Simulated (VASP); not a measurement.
# Be (Fm-3m) in VASP: further runs

Be is run at these levels: PBE; tasks: relaxation of cell and atoms.

All numbers are computed with VASP 6.6.1; they aren't measurements. Logs are shortened: lines on timing, memory, paths and dates and some standing lists are left out, and cuts for length are marked.

## Step 1: The cell of the first run

Symmetry: Fm-3m, No. 225, cubic system. Conventional cell: a = 3.163 Å, b = 3.163 Å, c = 3.163 Å, α = 90.00°, β = 90.00°, γ = 90.00°. Be (site symmetry m-3m) has 12 Be at 2.24 Å within 3.0 Å.

This isn't the form of Be at room conditions, which is hcp.

## Step 2: Relaxation of cell and atoms, PBE

The input, INCAR:

```
SYSTEM = Be
PREC = Accurate
ENCUT = 600
EDIFF = 1E-7
ISMEAR = -1
SIGMA = 0.05
LREAL = .False.
LASPH = .True.
NELM = 120
ALGO = Normal
ISIF = 3
LWAVE = .False.
LCHARG = .False.
GGA = PE
IBRION = 2
NSW = 60
EDIFFG = -0.005
GGA_COMPAT = .False.
NELMIN = 4
```

The input, KPOINTS:

```
Automatic mesh
0
Gamma
  23 23 23
  0 0 0
```

The input, POSCAR:

```
Be
1.0
    0.0000000000      1.5814258346      1.5814258346
    1.5814258346      0.0000000000      1.5814258346
    1.5814258346      1.5814258346      0.0000000000
Be
1
Direct
    0.0000000000      0.0000000000      0.0000000000
```

Potentials or basis: VASP PAW PBE potentials, release 64 (Be).

Run with:

```console
$ cat potpaw_PBE.64/Be/POTCAR > POTCAR
$ mpirun -np 1 vasp_std > vasp.out
```

OUTCAR:

```text
SYSTEM = Be
   PREC = Accurate
   ENCUT = 600
   EDIFF = 1E-7
   ISMEAR = -1
   LREAL = .False.
   LASPH = .True.
   NELM = 120
   ISIF = 3
   GGA = PE
   IBRION = 2
   NSW = 60
   EDIFFG = -0.005
   NELMIN = 4

 ion  position               nearest neighbor table
   1  0.000  0.000  0.000-

  LATTYP: Found a face centered cubic cell.
 ALAT       =     3.1628516692

  Lattice vectors:

 A1 = (   0.0000000000,   1.5814258346,   1.5814258346)
 A2 = (   1.5814258346,   0.0000000000,   1.5814258346)
 A3 = (   1.5814258346,   1.5814258346,   0.0000000000)

Analysis of symmetry for initial positions (statically):
=====================================================================
 Subroutine PRICEL returns:
 Original cell was already a primitive cell.

 Routine SETGRP: Setting up the symmetry group for a
 face centered cubic supercell.

 Subroutine GETGRP returns: Found 48 space group operations
 (whereof 48 operations were pure point group operations)
 out of a pool of 48 trial point group operations.

The static configuration has the point symmetry O_h .

Analysis of symmetry for dynamics (positions and initial velocities):
=====================================================================
 Subroutine PRICEL returns:
 Original cell was already a primitive cell.

 Routine SETGRP: Setting up the symmetry group for a
 face centered cubic supercell.

 Subroutine GETGRP returns: Found 48 space group operations
 (whereof 48 operations were pure point group operations)
 out of a pool of 48 trial point group operations.

The dynamic configuration has the point symmetry O_h .

 Subroutine INISYM returns: Found 48 space group operations
 (whereof 48 operations are pure point group operations),
 and found     1 'primitive' translations

----------------------------------------------------------------------------------------

                                     Primitive cell

  volume of cell :       7.9100

  direct lattice vectors                    reciprocal lattice vectors
     0.000000000  1.581425835  1.581425835    -0.316170376  0.316170376  0.316170376
     1.581425835  0.000000000  1.581425835     0.316170376 -0.316170376  0.316170376
     1.581425835  1.581425835  0.000000000     0.316170376  0.316170376 -0.316170376

  length of vectors
     2.236473863  2.236473863  2.236473863     0.547623154  0.547623154  0.547623154

  position of ions in fractional coordinates (direct lattice)
     0.000000000  0.000000000  0.000000000

  ion indices of the primitive-cell ions
   primitive index   ion index
                 1           1

----------------------------------------------------------------------------------------

 KPOINTS: Automatic mesh

Automatic generation of k-mesh.
 Grid dimensions read from file:
 generate k-points for:   23   23   23

 Generating k-lattice:

  Cartesian coordinates                     Fractional coordinates (reciprocal lattice)
    -0.013746538  0.013746538  0.013746538     0.043478261  0.000000000  0.000000000
     0.013746538 -0.013746538  0.013746538     0.000000000  0.043478261  0.000000000
     0.013746538  0.013746538 -0.013746538     0.000000000  0.000000000  0.043478261

  Length of vectors
     0.023809702  0.023809702  0.023809702

  Shift w.r.t. Gamma in fractional coordinates (k-lattice)
     0.000000000  0.000000000  0.000000000

 Subroutine IBZKPT returns following result:
 ===========================================

 Found    364 irreducible k-points:

 Following reciprocal coordinates:
[... 41 lines left out ...]
   LASPH  =      T    aspherical Exc in radial PAW
   ENCUT  =  600.0 eV  44.10 Ry    6.64 a.u.   4.47  4.47  4.47*2*pi/ulx,y,z
   NELM   =    120;   NELMIN=  4; NELMDL= -5     # of ELM steps
   EDIFF  = 0.1E-06   stopping-criterion for ELM
   LREAL  =      F    real-space projection
   EDIFFG = -.5E-02   stopping-criterion for IOM
   NSW    =     60    number of steps for IOM
   IBRION =      2    ionic relax: 0-MD 1-quasi-New 2-CG
   NFREE  =      1    steps in history (QN), initial steepest desc. (CG)
   ISIF   =      3    stress and relaxation
   ISYM   =      2    0-nonsym 1-usesym 2-fastsym
   POTIM  = 0.5000    time-step for ionic-motion
   TEBEG  =    0.0;   TEEND  =   0.0 temperature during run
   PSTRESS=    0.0 pullay stress
   NELECT =       2.0000    total number of electrons
   NUPDOWN=      -1.0000    fix difference up-down
   EMIN   =  10.00;   EMAX   =-10.00  energy-range for DOS
   EFERMI =   0.00;   METHOD = LEGACY
   ISMEAR =    -1;   SIGMA  =   0.05  broadening in eV -4-tet -1-fermi 0-gaus
   EFERMI_NEDOS =   21; number of points for ismear=-14 and -15
   IALGO  =     38    algorithm
   IMIX   =      4    mixing-type and parameters
     AMIX     =   0.40;   BMIX     =  1.00
     AMIX_MAG =   1.60;   BMIX_MAG =  1.00
  volume/ion in A,a.u.               =       7.91        53.38
  Fermi-wavevector in a.u.,A,eV,Ry     =   1.035204  1.956252 14.580651  1.071648
  Thomas-Fermi vector in A             =   2.169536
   LORBIT       =      0    0 simple, 1 ext, 2 COOP (PROOUT), +10 PAW based schemes
   GGA     = PE    functional components
   LHFCALC =     F    Hartree Fock is set to
   AEXX    =    0.0000 exact exchange contribution
   IVDW    =     0    specifies the selected vdW correction
   LEPSILON=     F    determine dielectric tensor
   LRPA    =     F    only Hartree local field effects (RPA)
 conjugate gradient relaxation of ions
 non-spin polarized calculation
  energy-cutoff  :      600.00
  volume of cell :        7.91
 maximum number of plane-waves:       278
 NGX is ok and might be reduce to    18

--------------------------------------- Ionic step        1  -------------------------------------------

 number of electron       2.0000000 magnetization

 Free energy of the ion-electron system (eV)
  ---------------------------------------------------
  ext. energy  EPLUGINS =         0.00000000
  ---------------------------------------------------
  free energy    TOTEN  =        -3.68651706 eV

  energy without entropy =       -3.68583416  energy(sigma->0) =       -3.68617561

------------------------ aborting loop because EDIFF is reached ----------------------------------------

  FORCE on cell =-STRESS in cart. coord.  units (eV):
  Direction    XX          YY          ZZ          XY          YZ          ZX
  --------------------------------------------------------------------------------------
  -------------------------------------------------------------------------------------
  Total       -0.0238123     -0.0238123     -0.0238123      0.0000000      0.0000000      0.0000000
  in kB       -4.8231963     -4.8231963     -4.8231963      0.0000000      0.0000000      0.0000000
  external PRESSURE =      -4.8231963 kB  Pullay stress =       0.0000000 kB

 VOLUME and BASIS-vectors are now :
 -----------------------------------------------------------------------------
  energy-cutoff  :      600.00
  volume of cell :        7.91
      direct lattice vectors                 reciprocal lattice vectors
     0.000000000  1.581425835  1.581425835    -0.316170376  0.316170376  0.316170376
     1.581425835  0.000000000  1.581425835     0.316170376 -0.316170376  0.316170376
     1.581425835  1.581425835  0.000000000     0.316170376  0.316170376 -0.316170376

 POSITION                                       TOTAL-FORCE (eV/Angst)
 -----------------------------------------------------------------------------------
      0.00000      0.00000      0.00000        -0.000000     -0.000000     -0.000000
 -----------------------------------------------------------------------------------
    total drift:                                0.000000      0.000000     -0.000000

  FREE ENERGIE OF THE ION-ELECTRON SYSTEM (eV)
  ---------------------------------------------------
  free  energy   TOTEN  =        -3.6865170564 eV

  energy  without entropy=       -3.6858341561  energy(sigma->0) =       -3.68617561

--------------------------------------- Ionic step        2  -------------------------------------------

 number of electron       2.0000000 magnetization

 Free energy of the ion-electron system (eV)
  ---------------------------------------------------
  ext. energy  EPLUGINS =         0.00000000
  ---------------------------------------------------
  free energy    TOTEN  =        -3.68656549 eV

  energy without entropy =       -3.68589489  energy(sigma->0) =       -3.68623019

 E-fermi :   7.5614     XC(G=0): -10.6199

 val. band max:        7.3729815937   @ k =  -0.3043   0.4348   0.1739
 cond. band min:       7.5766254083   @ k =  -0.3478   0.3478   0.0000
 fundamental gap:      0.2036438146
 Fermi energy:         7.5614023160

 k-point     1 :       0.0000    0.0000    0.0000
  band No.  band energies     occupation
      1      -4.3220      2.00000
      2      26.9694      0.00000
      3      26.9694      0.00000
      4      26.9694      0.00000
      5      36.6399      0.00000
[... 177 lines left out ...]
 k-point    24 :      -0.4783    0.0435    0.0000
  band No.  band energies     occupation
      1       2.3223      2.00000
      2       7.5902      0.71971
      3      23.7101      0.00000
      4      23.8476      0.00000
      5      32.3659      0.00000

 [... further k-points ...]

------------------------ aborting loop because EDIFF is reached ----------------------------------------

  FORCE on cell =-STRESS in cart. coord.  units (eV):
  Direction    XX          YY          ZZ          XY          YZ          ZX
  --------------------------------------------------------------------------------------
  -------------------------------------------------------------------------------------
  Total       -0.0034823     -0.0034823     -0.0034823     -0.0000000      0.0000000      0.0000000
  in kB       -0.7077802     -0.7077802     -0.7077802     -0.0000000      0.0000000      0.0000000
  external PRESSURE =      -0.7077802 kB  Pullay stress =       0.0000000 kB

 VOLUME and BASIS-vectors are now :
 -----------------------------------------------------------------------------
  energy-cutoff  :      600.00
  volume of cell :        7.88
      direct lattice vectors                 reciprocal lattice vectors
     0.000000000  1.579609144  1.579609144    -0.316533999  0.316533999  0.316533999
     1.579609144  0.000000000  1.579609144     0.316533999 -0.316533999  0.316533999
     1.579609144  1.579609144 -0.000000000     0.316533999  0.316533999 -0.316533999

 POSITION                                       TOTAL-FORCE (eV/Angst)
 -----------------------------------------------------------------------------------
      3.15922      3.15922      3.15922         0.000000     -0.000000      0.000000
 -----------------------------------------------------------------------------------
    total drift:                                0.000000      0.000000      0.000000

  FREE ENERGIE OF THE ION-ELECTRON SYSTEM (eV)
  ---------------------------------------------------
  free  energy   TOTEN  =        -3.6865654862 eV

  energy  without entropy=       -3.6858948913  energy(sigma->0) =       -3.68623019

 reached required accuracy - stopping structural energy minimisation
```

Run time: 28 s. Hardware: 1 thread of Intel Xeon (Emerald Rapids), shared host; peak memory 0.13 GiB.

What came out:

* Free energy: -3.6866 eV
* Relaxed volume: 7.88 Å³/atom
* Relaxed cell: a = 2.234 Å, b = 2.234 Å, c = 2.234 Å, α = 60.00°, β = 60.00°, γ = 60.00°
* Space group after relaxing (to 0.1 Å): Fm-3m (No. 225)
* Energy gained by relaxing: 0.0 meV/atom
* Ionic steps: 2
* Pressure after relaxing: -0.1 GPa
* Band gap on the k mesh: zero (bands 1 and 2 overlap by 0.65 eV)

Final structure:
```
Be
1.0
     0.00000    1.57961    1.57961
     1.57961    0.00000    1.57961
     1.57961    1.57961    0.00000
Be
1
Direct
  0.00000 0.00000 0.00000
```

## Step 3: Relaxation of cell and atoms, PBE

The input, INCAR:

```
PREC     = Accurate       # precision mode
ENCUT    = 600            # plane-wave cutoff, eV
EDIFF    = 1E-7           # SCF threshold, eV
ISMEAR   = -1             # smearing method
SIGMA    = 0.05           # smearing width, eV
LREAL    = False          # projectors in reciprocal space
LASPH    = True           # aspherical terms in the spheres
NELM     = 120            # most SCF steps
ALGO     = Normal         # electronic algorithm
ISIF     = 3              # what is computed and relaxed
LWAVE    = False          # write WAVECAR
LCHARG   = False          # write CHGCAR
GGA      = PE             # functional
IBRION   = 2              # ionic algorithm
NSW      = 60             # ionic steps
EDIFFG   = -0.005         # ionic threshold
GGA_COMPAT= False        
NELMIN   = 4
```

The input, KPOINTS:

```
regular mesh
0
Gamma
  23 23 23
```

POSCAR is that of step 2.

Potentials or basis: VASP PAW PBE potentials, release 64 (Be).

Run with:

```console
$ cat potpaw_PBE.64/Be/POTCAR > POTCAR
$ mpirun -np 1 vasp_std > vasp.out
```

Wall time 15 s (1 thread of Intel Xeon 8481C, shared host); peak memory 0.13 GiB.

Results (log left out):

```
Free energy                           : -3.6866 eV
Relaxed volume                        : 7.88 Å³/atom
Relaxed cell                          : a = 2.234 Å, b = 2.234 Å, c = 2.234 Å, α = 60.00°, β = 60.00°, γ = 60.00°
Space group after relaxing (to 0.1 Å) : Fm-3m (No. 225)
Energy gained by relaxing             : 0.0 meV/atom
Ionic steps                           : 2
Pressure after relaxing               : -0.1 GPa
Band gap on the k mesh                : zero (bands 1 and 2 overlap by 0.65 eV)
```

Final structure:
```xyz
1
Lattice="0.0000 1.5796 1.5796 1.5796 0.0000 1.5796 1.5796 1.5796 0.0000" Properties=species:S:1:pos:R:3 pbc="T T T"
Be    3.1592    3.1592    3.1592
```

Levels at points of the mesh, in eV from the Fermi level:
| k point | band 1 | band 2 | band 3 | band 4 | band 5 |
| --- | --- | --- | --- | --- | --- |
| (0.00, 0.00, 0.00) | -11.88 | 19.41 | 19.41 | 19.41 | 29.08 |

The gap in the log of VASP goes by the Fermi energy; the results here count the filled bands.